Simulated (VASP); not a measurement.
# BP (F-43m) in VASP: a series of runs

Runs on BP. Level: LDA. Tasks: single point, relaxation of cell and atoms.

Program: VASP 6.6.1. These are calculated values, not measurements. Logs are shortened: lines on timing, memory, paths and dates and some standing lists are left out, and cuts for length are marked.

## 1. The cell of the first run

Symmetry: F-43m, No. 216, cubic system. The conventional cell has a = 4.491 Å, b = 4.491 Å, c = 4.491 Å, α = 90.00°, β = 90.00°, γ = 90.00°. B (site symmetry -43m) has 4 P at 1.94 Å within 2.6 Å. Within 2.6 Å of P (site symmetry -43m) lie 4 B at 1.94 Å.

## 2. Single point, LDA

Input file INCAR:

```
SYSTEM = BP
PREC     = Accurate       ! precision mode
ENCUT    = 500            ! plane-wave cutoff, eV
EDIFF    = 1E-6           ! SCF threshold, eV
ISMEAR   = 0              ! smearing method
SIGMA    = 0.02           ! smearing width, eV
LREAL    = .FALSE.        ! projectors in reciprocal space
LASPH    = .TRUE.         ! aspherical terms in the spheres
NELM     = 120            ! most SCF steps
ALGO     = Normal         ! electronic algorithm
ISIF     = 2              ! what is computed and relaxed
LWAVE    = .FALSE.        ! write WAVECAR
LCHARG   = .FALSE.        ! write CHGCAR
GGA      = CA             ! functional
NBANDS   = 11             ! bands
GGA_COMPAT= .FALSE.
```

Input file KPOINTS:

```
regular mesh
0
G
  10 10 10
  0 0 0
```

Input file POSCAR:

```
BP
1.0
    0.0000000000      2.2453968537      2.2453968537
    2.2453968537      0.0000000000      2.2453968537
    2.2453968537      2.2453968537      0.0000000000
B P
1 1
Direct
    0.0000000000      0.0000000000      0.0000000000
    0.2500000000      0.2500000000      0.2500000000
```

Potentials or basis: VASP PAW LDA potentials, release 64 (B, P).

The run is started by

```bash
$ cat potpaw_LDA.64/B/POTCAR potpaw_LDA.64/P/POTCAR > POTCAR
$ mpirun -np 1 vasp_std > vasp.out
```

OUTCAR:

```text
SYSTEM = BP
   PREC = Accurate
   ENCUT = 500
   EDIFF = 1E-6
   ISMEAR = 0
   LREAL = .FALSE.
   LASPH = .TRUE.
   NELM = 120
   ISIF = 2
   GGA = CA

 ion  position               nearest neighbor table
   1  0.000  0.000  0.000-   2 1.94   2 1.94   2 1.94   2 1.94
   2  0.250  0.250  0.250-   1 1.94   1 1.94   1 1.94   1 1.94

  LATTYP: Found a face centered cubic cell.
 ALAT       =     4.4907937074

  Lattice vectors:

 A1 = (   0.0000000000,   2.2453968537,   2.2453968537)
 A2 = (   2.2453968537,   0.0000000000,   2.2453968537)
 A3 = (   2.2453968537,   2.2453968537,   0.0000000000)

Analysis of symmetry for initial positions (statically):
=====================================================================
 Subroutine PRICEL returns:
 Original cell was already a primitive cell.

 Routine SETGRP: Setting up the symmetry group for a
 face centered cubic supercell.

 Subroutine GETGRP returns: Found 24 space group operations
 (whereof 24 operations were pure point group operations)
 out of a pool of 48 trial point group operations.

The static configuration has the point symmetry T_d .

Analysis of symmetry for dynamics (positions and initial velocities):
=====================================================================
 Subroutine PRICEL returns:
 Original cell was already a primitive cell.

 Routine SETGRP: Setting up the symmetry group for a
 face centered cubic supercell.

 Subroutine GETGRP returns: Found 24 space group operations
 (whereof 24 operations were pure point group operations)
 out of a pool of 48 trial point group operations.

The dynamic configuration has the point symmetry T_d .

 Subroutine INISYM returns: Found 24 space group operations
 (whereof 24 operations are pure point group operations),
 and found     1 'primitive' translations

----------------------------------------------------------------------------------------

                                     Primitive cell

  volume of cell :      22.6417

  direct lattice vectors                    reciprocal lattice vectors
     0.000000000  2.245396854  2.245396854    -0.222677786  0.222677786  0.222677786
     2.245396854  0.000000000  2.245396854     0.222677786 -0.222677786  0.222677786
     2.245396854  2.245396854  0.000000000     0.222677786  0.222677786 -0.222677786

  length of vectors
     3.175470683  3.175470683  3.175470683     0.385689239  0.385689239  0.385689239

  position of ions in fractional coordinates (direct lattice)
     0.000000000  0.000000000  0.000000000
     0.250000000  0.250000000  0.250000000

  ion indices of the primitive-cell ions
   primitive index   ion index
                 1           1
                 2           2

----------------------------------------------------------------------------------------

 KPOINTS: regular mesh

Automatic generation of k-mesh.
 Grid dimensions read from file:
 generate k-points for:   10   10   10

 Generating k-lattice:

  Cartesian coordinates                     Fractional coordinates (reciprocal lattice)
    -0.022267779  0.022267779  0.022267779     0.100000000  0.000000000  0.000000000
     0.022267779 -0.022267779  0.022267779     0.000000000  0.100000000  0.000000000
     0.022267779  0.022267779 -0.022267779     0.000000000  0.000000000  0.100000000

  Length of vectors
     0.038568924  0.038568924  0.038568924

  Shift w.r.t. Gamma in fractional coordinates (k-lattice)
     0.000000000  0.000000000  0.000000000

 Subroutine IBZKPT returns following result:
 ===========================================

 Found     47 irreducible k-points:

 Following reciprocal coordinates:
            Coordinates               Weight
  0.000000  0.000000  0.000000      1.000000
  0.100000  0.000000  0.000000      8.000000
  0.200000  0.000000  0.000000      8.000000
  0.300000  0.000000  0.000000      8.000000
  0.400000  0.000000  0.000000      8.000000
  0.500000  0.000000  0.000000      4.000000
[... 16 lines left out ...]
  0.300000  0.300000  0.000000      6.000000
  0.400000  0.300000  0.000000     24.000000
 [... further k-points ...]
   k-points           NKPTS =     47   k-points in BZ     NKDIM =     47   number of bands    NBANDS=     11
   number of dos      NEDOS =    301   number of ions     NIONS =      2
   total plane-waves  NPLWV =  13824
   dimension x,y,z NGX =    24 NGY =   24 NGZ =   24
   dimension x,y,z NGXF=    48 NGYF=   48 NGZF=   48
   ions per type =               1   1
   NGX,Y,Z   is equivalent  to a cutoff of  12.56, 12.56, 12.56 a.u.
   NGXF,Y,Z  is equivalent  to a cutoff of  25.13, 25.13, 25.13 a.u.
 SYSTEM =  BP
   PREC   = accura    normal or accurate (medium, high low for compatibility)
   ISTART =      0    job   : 0-new  1-cont  2-samecut
   ICHARG =      2    charge: 1-file 2-atom 10-const
   ISPIN  =      1    spin polarized calculation?
   LNONCOLLINEAR =      F non collinear calculations
   LSORBIT =      F    spin-orbit coupling
   LASPH  =      T    aspherical Exc in radial PAW
   ENCUT  =  500.0 eV  36.75 Ry    6.06 a.u.   5.79  5.79  5.79*2*pi/ulx,y,z
   NELM   =    120;   NELMIN=  2; NELMDL= -5     # of ELM steps
   EDIFF  = 0.1E-05   stopping-criterion for ELM
   LREAL  =      F    real-space projection
   EDIFFG = 0.1E-04   stopping-criterion for IOM
   NSW    =      0    number of steps for IOM
   IBRION =     -1    ionic relax: 0-MD 1-quasi-New 2-CG
   NFREE  =      0    steps in history (QN), initial steepest desc. (CG)
   ISIF   =      2    stress and relaxation
   ISYM   =      2    0-nonsym 1-usesym 2-fastsym
   POTIM  = 0.5000    time-step for ionic-motion
   TEBEG  =    0.0;   TEEND  =   0.0 temperature during run
   PSTRESS=    0.0 pullay stress
   NELECT =       8.0000    total number of electrons
   NUPDOWN=      -1.0000    fix difference up-down
   EMIN   =  10.00;   EMAX   =-10.00  energy-range for DOS
   EFERMI =   0.00;   METHOD = LEGACY
   ISMEAR =     0;   SIGMA  =   0.02  broadening in eV -4-tet -1-fermi 0-gaus
   EFERMI_NEDOS =   21; number of points for ismear=-14 and -15
   IALGO  =     38    algorithm
   IMIX   =      4    mixing-type and parameters
     AMIX     =   0.40;   BMIX     =  1.00
     AMIX_MAG =   1.60;   BMIX_MAG =  1.00
  volume/ion in A,a.u.               =      11.32        76.40
  Fermi-wavevector in a.u.,A,eV,Ry     =   1.157360  2.187093 18.224754  1.339482
  Thomas-Fermi vector in A             =   2.293972
   LORBIT       =      0    0 simple, 1 ext, 2 COOP (PROOUT), +10 PAW based schemes
   GGA     = CA    functional components
   LHFCALC =     F    Hartree Fock is set to
   AEXX    =    0.0000 exact exchange contribution
   IVDW    =     0    specifies the selected vdW correction
   LEPSILON=     F    determine dielectric tensor
   LRPA    =     F    only Hartree local field effects (RPA)
 non-spin polarized calculation
 Gauss-broadening in eV      SIGMA  =   0.02
  energy-cutoff  :      500.00
  volume of cell :       22.64
 maximum number of plane-waves:       589
   NGX = 11   NGY = 11   NGZ = 11

 number of electron       8.0000001 magnetization

 Free energy of the ion-electron system (eV)
  ---------------------------------------------------
  ext. energy  EPLUGINS =         0.00000000
  ---------------------------------------------------
  free energy    TOTEN  =       -14.39907437 eV

  energy without entropy =      -14.39907437  energy(sigma->0) =      -14.39907437

 E-fermi :   7.8945     XC(G=0): -11.2179

 val. band max:        7.7844154145   @ k =   0.0000   0.0000   0.0000
 cond. band min:       8.9353430015   @ k =   0.4000   0.4000   0.0000
 fundamental gap:      1.1509275870
 Fermi energy:         7.8945002168

 k-point     1 :       0.0000    0.0000    0.0000
  band No.  band energies     occupation
      1      -7.8850      2.00000
      2       7.7844      2.00000
      3       7.7844      2.00000
      4       7.7844      2.00000
      5      11.2130      0.00000
      6      11.2130      0.00000
      7      11.2130      0.00000
      8      15.6359      0.00000
      9      19.2645      0.00000
     10      20.0589      0.00000
     11      20.0589      0.00000

 k-point     2 :       0.1000    0.0000    0.0000
  band No.  band energies     occupation
      1      -7.7003      2.00000
      2       6.4704      2.00000
      3       7.4828      2.00000
      4       7.4828      2.00000
      5      11.6302      0.00000
      6      11.6302      0.00000
      7      11.6708      0.00000
      8      16.1088      0.00000
      9      19.3204      0.00000
     10      19.3204      0.00000
     11      19.8445      0.00000

 k-point     3 :       0.2000    0.0000    0.0000
  band No.  band energies     occupation
      1      -7.1530      2.00000
      2       4.0936      2.00000
      3       6.9135      2.00000
      4       6.9135      2.00000
      5      11.9276      0.00000
      6      12.3570      0.00000
      7      12.3570      0.00000
      8      17.1233      0.00000
      9      18.6847      0.00000
     10      18.6847      0.00000
     11      20.7407      0.00000

 k-point     4 :       0.3000    0.0000    0.0000
  band No.  band energies     occupation
      1      -6.2711      2.00000
      2       1.6868      2.00000
      3       6.4176      2.00000
      4       6.4176      2.00000
      5      11.8813      0.00000
      6      12.6670      0.00000
      7      12.6670      0.00000
      8      17.8196      0.00000
      9      19.2819      0.00000
     10      19.2819      0.00000
     11      21.0919      0.00000
[... 239 lines left out ...]
 k-point    22 :      -0.2000    0.2000    0.0000
  band No.  band energies     occupation
      1      -5.9723      2.00000
      2       2.5043      2.00000
      3       3.4958      2.00000
      4       6.5223      2.00000
      5      12.2931      0.00000
      6      13.1532      0.00000
      7      14.2589      0.00000
      8      16.2563      0.00000
      9      17.2926      0.00000
     10      21.4746      0.00000
     11      23.8430      0.00000

 k-point    23 :       0.3000    0.3000    0.0000
  band No.  band energies     occupation
      1      -5.7167      2.00000
      2       2.9885      2.00000
      3       4.4803      2.00000
      4       4.4803      2.00000
      5       9.2392      0.00000
      6      11.6000      0.00000
      7      16.7777      0.00000
      8      16.7777      0.00000
      9      21.1539      0.00000
     10      22.3592      0.00000
     11      24.4578      0.00000

 k-point    24 :       0.4000    0.3000    0.0000
  band No.  band energies     occupation
      1      -4.8679      2.00000
      2       1.6296      2.00000
      3       3.6234      2.00000
      4       4.1798      2.00000
      5       9.5239      0.00000
      6      11.3196      0.00000
      7      17.3986      0.00000
      8      17.4235      0.00000
      9      21.9847      0.00000
     10      23.2465      0.00000
     11      25.0850      0.00000

 [... further k-points ...]
[... 5 lines left out ...]
  --------------------------------------------------------------------------------------
  -------------------------------------------------------------------------------------
  Total       -0.0204357     -0.0204357     -0.0204357      0.0000000      0.0000000     -0.0000000
  in kB       -1.4460716     -1.4460716     -1.4460716      0.0000000      0.0000000     -0.0000000
  external PRESSURE =      -1.4460716 kB  Pullay stress =       0.0000000 kB

 VOLUME and BASIS-vectors are now :
 -----------------------------------------------------------------------------
  energy-cutoff  :      500.00
  volume of cell :       22.64
      direct lattice vectors                 reciprocal lattice vectors
     0.000000000  2.245396854  2.245396854    -0.222677786  0.222677786  0.222677786
     2.245396854  0.000000000  2.245396854     0.222677786 -0.222677786  0.222677786
     2.245396854  2.245396854  0.000000000     0.222677786  0.222677786 -0.222677786

 POSITION                                       TOTAL-FORCE (eV/Angst)
 -----------------------------------------------------------------------------------
      0.00000      0.00000      0.00000        -0.000000     -0.000000     -0.000000
      1.12270      1.12270      1.12270         0.000000      0.000000      0.000000
 -----------------------------------------------------------------------------------
    total drift:                                0.000000      0.000000      0.000000

  FREE ENERGIE OF THE ION-ELECTRON SYSTEM (eV)
  ---------------------------------------------------
  free  energy   TOTEN  =       -14.3990743712 eV

  energy  without entropy=      -14.3990743712  energy(sigma->0) =      -14.39907437
```

Run time: 4.8 s. Hardware: 1 thread of Intel Xeon (Emerald Rapids), shared host; peak memory 0.12 GiB.

Results:

| Item | Value |
| --- | --- |
| Free energy | -14.3991 eV |
| Pressure | -0.1 GPa |
| Band gap on the k mesh | 1.15 eV (least direct gap 3.43 eV) |

A k mesh can miss the band edges.

(Continued in part 2 of 2.)
